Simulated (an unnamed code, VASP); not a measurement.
**Two plane-wave programs on Se**

```
Se
1.0
     3.60393    0.00000    0.00000
     0.00000    3.60393    0.00000
     0.00000    0.00000    4.76646
Se
2
Cartesian
  0.0000 1.8020 4.3972
  1.8020 0.0000 0.3692
```

Alike in both runs: functional PBE; k mesh 10 × 10 × 8; occupations gaussian, width 0.02 eV; no spin polarisation.

The unnamed code relaxed the structure, and its values are those at the end. VASP's run is a single point on that final structure, the one shown.

|  | VASP | unnamed code |
| --- | --- | --- |
| version | VASP 6.6.1 | unnamed code |
| potentials or method | VASP PAW PBE potentials, release 64 (Se) | scalar-relativistic, plane waves, PAW |
| plane-wave cutoff (eV) | 520 | 420 |
| valence electrons in the cell | 12 | 32 |

```csv
,VASP,unnamed code,unnamed code less VASP
gap on the k mesh at the Fermi level (eV),none,none,-
pressure (GPa),0.1,0.0,-0.03
```

A gap of «none» marks a metal or a gap that the smearing closes. The functional is the same, so the differences come from potentials, cutoffs and numerics. VASP's potentials hold 12 valence electrons a cell and the unnamed code's 32, so a difference there can come from the potentials and not from the codes.

Time and hardware:

- unnamed code: 58 s of wall time on 1 thread of an Intel Xeon at 2.5 GHz (Skylake/Cascade Lake), started by `dft run input.yaml --threads 1 --pin off --max-ram 2560MiB --backend cpu --events-out ev --progress --plain --runs-dir out`.

Each run was timed once on a host shared with other jobs, which can slow it. The unnamed code's time covers its whole relaxation, of 4 steps. The unnamed code was a development build. These times show the scale of the cost.
